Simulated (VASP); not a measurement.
# Al4Co in VASP: further runs, part 2 of 2

VASP 6.6.1. The steps go on from the part before.

## 3. Single point, PBE

INCAR

```
SYSTEM = Al4Co
  ALGO = Fast
  EDIFF = 1E-6
  ENCUT = 520
  GGA = PE
  ISIF = 2
  ISMEAR = 0
  LASPH = .True.
  LCHARG = .False.
  LREAL = .False.
  LWAVE = .False.
  NBANDS = 32
  NELM = 60
  PREC = Accurate
  SIGMA = 0.1
```

KPOINTS

```
k-points
0
Gamma
  8 8 4
  0 0 0
```

POSCAR

```
Al4Co
1.0
    4.1692517014      0.0000000000      0.0000000000
    0.0000000000      4.1692517014      0.0000000000
    0.0000000000      0.0000000000      8.9820333327
Al Co
8 2
Direct
    0.0000000000      0.0000000000      0.0000000000
    0.5000000000      0.5000000000      0.0000000000
    0.0000000000      0.5000000000      0.4847329479
    0.5000000000      0.0000000000      0.5152670521
    0.0000000000      0.0000000000      0.2939222802
    0.5000000000      0.5000000000      0.2939222802
    0.5000000000      0.5000000000      0.7060777198
    0.0000000000      0.0000000000      0.7060777198
    0.0000000000      0.5000000000      0.1756996739
    0.5000000000      0.0000000000      0.8243003261
```

Potentials or basis: VASP PAW PBE potentials, release 64 (Al, Co).

Run with:

```console
$ cat potpaw_PBE.64/Al/POTCAR potpaw_PBE.64/Co/POTCAR > POTCAR
$ mpirun -np 1 vasp_std > vasp.out
```

OUTCAR:

```text
SYSTEM = Al4Co
   EDIFF = 1E-6
   ENCUT = 520
   GGA = PE
   ISIF = 2
   ISMEAR = 0
   LASPH = .True.
   LREAL = .False.
   NELM = 60
   PREC = Accurate

 ion  position               nearest neighbor table
   1  0.000  0.000  0.000-   9 2.61  10 2.61   9 2.61  10 2.61   5 2.64   8 2.64   2 2.95   2 2.95
                             2 2.95   2 2.95
   2  0.500  0.500  0.000-   9 2.61  10 2.61  10 2.61   9 2.61   6 2.64   7 2.64   1 2.95   1 2.95
                             1 2.95   1 2.95
   3  0.000  0.500  0.485-   5 2.70   6 2.70   5 2.70   6 2.70   9 2.78   8 2.88   8 2.88   7 2.88
                             7 2.88   4 2.96   4 2.96   4 2.96   4 2.96
   4  0.500  0.000  0.515-   7 2.70   8 2.70   7 2.70   8 2.70  10 2.78   6 2.88   6 2.88   5 2.88
                             5 2.88   3 2.96   3 2.96   3 2.96   3 2.96
   5  0.000  0.000  0.294-   9 2.34   9 2.34   1 2.64   3 2.70   3 2.70   4 2.88   4 2.88   6 2.95
                             6 2.95   6 2.95   6 2.95
   6  0.500  0.500  0.294-   9 2.34   9 2.34   2 2.64   3 2.70   3 2.70   4 2.88   4 2.88   5 2.95
                             5 2.95   5 2.95   5 2.95
   7  0.500  0.500  0.706-  10 2.34  10 2.34   2 2.64   4 2.70   4 2.70   3 2.88   3 2.88   8 2.95
                             8 2.95   8 2.95   8 2.95
   8  0.000  0.000  0.706-  10 2.34  10 2.34   1 2.64   4 2.70   4 2.70   3 2.88   3 2.88   7 2.95
                             7 2.95   7 2.95   7 2.95
   9  0.000  0.500  0.176-   5 2.34   6 2.34   5 2.34   6 2.34   1 2.61   1 2.61   2 2.61   2 2.61
                             3 2.78
  10  0.500  0.000  0.824-   7 2.34   8 2.34   7 2.34   8 2.34   2 2.61   1 2.61   1 2.61   2 2.61
                             4 2.78

  LATTYP: Found a simple tetragonal cell.
 ALAT       =     4.1692517014
 C/A-ratio  =     2.1543514223

  Lattice vectors:

 A1 = (   4.1692517014,   0.0000000000,   0.0000000000)
 A2 = (   0.0000000000,   4.1692517014,   0.0000000000)
 A3 = (   0.0000000000,   0.0000000000,   8.9820333327)

Analysis of symmetry for initial positions (statically):
=====================================================================
 Subroutine PRICEL returns:
 Original cell was already a primitive cell.

 Routine SETGRP: Setting up the symmetry group for a
 simple tetragonal supercell.

 Subroutine GETGRP returns: Found 16 space group operations
 (whereof  8 operations were pure point group operations)
 out of a pool of 16 trial point group operations.

The static configuration has the point symmetry D_2d.
 The point group associated with its full space group is D_4h.

Analysis of symmetry for dynamics (positions and initial velocities):
=====================================================================
 Subroutine PRICEL returns:
 Original cell was already a primitive cell.

 Routine SETGRP: Setting up the symmetry group for a
 simple tetragonal supercell.

 Subroutine GETGRP returns: Found 16 space group operations
 (whereof  8 operations were pure point group operations)
 out of a pool of 16 trial point group operations.

The dynamic configuration has the point symmetry D_2d.
 The point group associated with its full space group is D_4h.

 Subroutine INISYM returns: Found 16 space group operations
 (whereof  8 operations are pure point group operations),
 and found     1 'primitive' translations

[... 71 lines left out ...]
  0.500000  0.000000  0.000000      2.000000
  0.125000  0.125000  0.000000      4.000000
[... 16 lines left out ...]
  0.375000  0.125000  0.250000     16.000000
  0.500000  0.125000  0.250000      8.000000
 [... further k-points ...]
   k-points           NKPTS =     45   k-points in BZ     NKDIM =     45   number of bands    NBANDS=     32
   number of dos      NEDOS =    301   number of ions     NIONS =     10
   total plane-waves  NPLWV =  71680
   dimension x,y,z NGX =    32 NGY =   32 NGZ =   70
   dimension x,y,z NGXF=    64 NGYF=   64 NGZF=  140
   ions per type =               8   2
   NGX,Y,Z   is equivalent  to a cutoff of  12.76, 12.76, 12.96 a.u.
   NGXF,Y,Z  is equivalent  to a cutoff of  25.52, 25.52, 25.91 a.u.
 SYSTEM =  Al4Co
   PREC   = accura    normal or accurate (medium, high low for compatibility)
   ISTART =      0    job   : 0-new  1-cont  2-samecut
   ICHARG =      2    charge: 1-file 2-atom 10-const
   ISPIN  =      1    spin polarized calculation?
   LNONCOLLINEAR =      F non collinear calculations
   LSORBIT =      F    spin-orbit coupling
   LASPH  =      T    aspherical Exc in radial PAW
   ENCUT  =  520.0 eV  38.22 Ry    6.18 a.u.   7.75  7.75 16.70*2*pi/ulx,y,z
   NELM   =     60;   NELMIN=  2; NELMDL= -5     # of ELM steps
   EDIFF  = 0.1E-05   stopping-criterion for ELM
   LREAL  =      F    real-space projection
   EDIFFG = 0.1E-04   stopping-criterion for IOM
   NSW    =      0    number of steps for IOM
   IBRION =     -1    ionic relax: 0-MD 1-quasi-New 2-CG
   NFREE  =      0    steps in history (QN), initial steepest desc. (CG)
   ISIF   =      2    stress and relaxation
   ISYM   =      2    0-nonsym 1-usesym 2-fastsym
   POTIM  = 0.5000    time-step for ionic-motion
   TEBEG  =    0.0;   TEEND  =   0.0 temperature during run
   PSTRESS=    0.0 pullay stress
   NELECT =      42.0000    total number of electrons
   NUPDOWN=      -1.0000    fix difference up-down
   EMIN   =  10.00;   EMAX   =-10.00  energy-range for DOS
   EFERMI =   0.00;   METHOD = LEGACY
   ISMEAR =     0;   SIGMA  =   0.10  broadening in eV -4-tet -1-fermi 0-gaus
   EFERMI_NEDOS =   21; number of points for ismear=-14 and -15
   IALGO  =     68    algorithm
   IMIX   =      4    mixing-type and parameters
     AMIX     =   0.40;   BMIX     =  1.00
     AMIX_MAG =   1.60;   BMIX_MAG =  1.00
  volume/ion in A,a.u.               =      15.61       105.36
  Fermi-wavevector in a.u.,A,eV,Ry     =   1.056804  1.997069 15.195448  1.116834
  Thomas-Fermi vector in A             =   2.192053
   LORBIT       =      0    0 simple, 1 ext, 2 COOP (PROOUT), +10 PAW based schemes
   GGA     = PE    functional components
   LHFCALC =     F    Hartree Fock is set to
   AEXX    =    0.0000 exact exchange contribution
   IVDW    =     0    specifies the selected vdW correction
   LEPSILON=     F    determine dielectric tensor
   LRPA    =     F    only Hartree local field effects (RPA)
 non-spin polarized calculation
 RMM-DIIS sequential band-by-band and
 Gauss-broadening in eV      SIGMA  =   0.10
  energy-cutoff  :      520.00
  volume of cell :      156.13
 maximum number of plane-waves:      4224
 NGX is ok and might be reduce to    32
   NGX = 15   NGY = 15   NGZ = 33

 number of electron      42.0000000 magnetization

 Free energy of the ion-electron system (eV)
  ---------------------------------------------------
  ext. energy  EPLUGINS =         0.00000000
  ---------------------------------------------------
  free energy    TOTEN  =       -46.31978080 eV

  energy without entropy =      -46.30567470  energy(sigma->0) =      -46.31272775

 E-fermi :   7.7549     XC(G=0): -10.4737

 val. band max:        7.7358349818   @ k =   0.3750   0.0000   0.2500
 cond. band min:       7.7743113843   @ k =   0.0000   0.0000   0.0000
 fundamental gap:      0.0384764024
 Fermi energy:         7.7549046816

 k-point     1 :       0.0000    0.0000    0.0000
  band No.  band energies     occupation
      1      -3.0393      2.00000
      2      -0.9884      2.00000
      3      -0.5226      2.00000
      4       3.7576      2.00000
      5       3.8719      2.00000
      6       4.4466      2.00000
[... 829 lines left out ...]
     31      12.2007      0.00000
     32      12.2007      0.00000

 [... further k-points ...]
[... 5 lines left out ...]
  --------------------------------------------------------------------------------------
  -------------------------------------------------------------------------------------
  Total        0.1179761      0.1179761      0.1758807      0.0000000      0.0000000      0.0000000
  in kB        1.2106363      1.2106363      1.8048361      0.0000000      0.0000000      0.0000000
  external PRESSURE =       1.4087029 kB  Pullay stress =       0.0000000 kB

 VOLUME and BASIS-vectors are now :
 -----------------------------------------------------------------------------
  energy-cutoff  :      520.00
  volume of cell :      156.13
      direct lattice vectors                 reciprocal lattice vectors
     4.169251701  0.000000000  0.000000000     0.239851194  0.000000000  0.000000000
     0.000000000  4.169251701  0.000000000     0.000000000  0.239851194  0.000000000
     0.000000000  0.000000000  8.982033333     0.000000000  0.000000000  0.111333366

 POSITION                                       TOTAL-FORCE (eV/Angst)
 -----------------------------------------------------------------------------------
      0.00000      0.00000      0.00000        -0.000000      0.000000      0.000000
      2.08463      2.08463      0.00000         0.000000     -0.000000      0.000000
      0.00000      2.08463      4.35389         0.000000      0.000000      0.014289
      2.08463      0.00000      4.62815         0.000000     -0.000000     -0.014289
      0.00000      0.00000      2.64002         0.000000     -0.000000      0.004590
      2.08463      2.08463      2.64002         0.000000     -0.000000      0.004590
      2.08463      2.08463      6.34201         0.000000      0.000000     -0.004590
      0.00000      0.00000      6.34201         0.000000      0.000000     -0.004590
      0.00000      2.08463      1.57814         0.000000      0.000000     -0.021175
      2.08463      0.00000      7.40389        -0.000000      0.000000      0.021175
 -----------------------------------------------------------------------------------
    total drift:                                0.000000      0.000000     -0.000000

  FREE ENERGIE OF THE ION-ELECTRON SYSTEM (eV)
  ---------------------------------------------------
  free  energy   TOTEN  =       -46.3197807982 eV

  energy  without entropy=      -46.3056747039  energy(sigma->0) =      -46.31272775
```

Run time: 3.1 min. Hardware: 1 thread of Intel Xeon Platinum 8488C (Sapphire Rapids), shared host; peak memory 0.35 GiB.

Results:

```
Free energy            : -46.3198 eV
Pressure               : 0.1 GPa
Largest force          : 0.021 eV/Å
Band gap on the k mesh : zero (bands 21 and 22 overlap by 2.12 eV)
```

Forces in eV/Å, atoms in the order of the input:
```
Al   0.000  0.000  0.000
Al   0.000  0.000  0.000
Al   0.000  0.000  0.014
Al   0.000  0.000 -0.014
Al   0.000  0.000  0.005
Al   0.000  0.000  0.005
Al   0.000  0.000 -0.005
Al   0.000  0.000 -0.005
Co   0.000  0.000 -0.021
Co   0.000  0.000  0.021
```

Caveat: the run has no spin polarisation. Spin polarisation is off, so any magnetic state and its effect on volume and gap are missing.

The gap in the log of VASP goes by the Fermi energy; the results here count the filled bands.